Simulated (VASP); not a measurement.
A run of VASP 6.6.1:

Contents of INCAR:

```
PREC = Accurate
ENCUT = 500
EDIFF = 1E-6
ISMEAR = -1
SIGMA = 0.05
LREAL = False
LASPH = True
NELM = 120
ALGO = Normal
ISIF = 2
LWAVE = False
LCHARG = True
GGA = B5
ALDAX = 1.0
AGGAX = 1.0
AGGAC = 1.0
ALDAC = 0.0
IVDW = 12
VDW_S6 = 1.0
VDW_S8 = 2.6996
VDW_A1 = 0.4298
VDW_A2 = 4.2359
LELF = True
LVHAR = True
NBANDS = 16
GGA_COMPAT = False
```

KPOINTS

```
regular mesh
0
Gamma
  6 6 6
```

Contents of POSCAR:

```
TlS
1.0
    3.5999531564      0.0000000000      0.0000000000
    0.0000000000      3.5999531564      0.0000000000
    0.0000000000      0.0000000000      3.5999531564
Tl S
1 1
Direct
    0.5000000000      0.5000000000      0.5000000000
    0.0000000000      0.0000000000      0.0000000000
```

Potentials or basis: VASP PAW PBE potentials, release 64 (Tl_d, S).

Command:

```sh
$ cat potpaw_PBE.64/Tl_d/POTCAR potpaw_PBE.64/S/POTCAR > POTCAR
$ mpirun -np 1 vasp_std > vasp.out
```

Hardware: 1 thread of Intel(R) Xeon(R) Processor (Emerald Rapids), on a shared host.

Question: How long does it take, and how much memory?

Answer: Run time: 26 s on 1 thread of Intel(R) Xeon(R) Processor (Emerald Rapids), on a shared host, peak memory 0.17 GiB. Counts: scf iterations 13, k points 20.
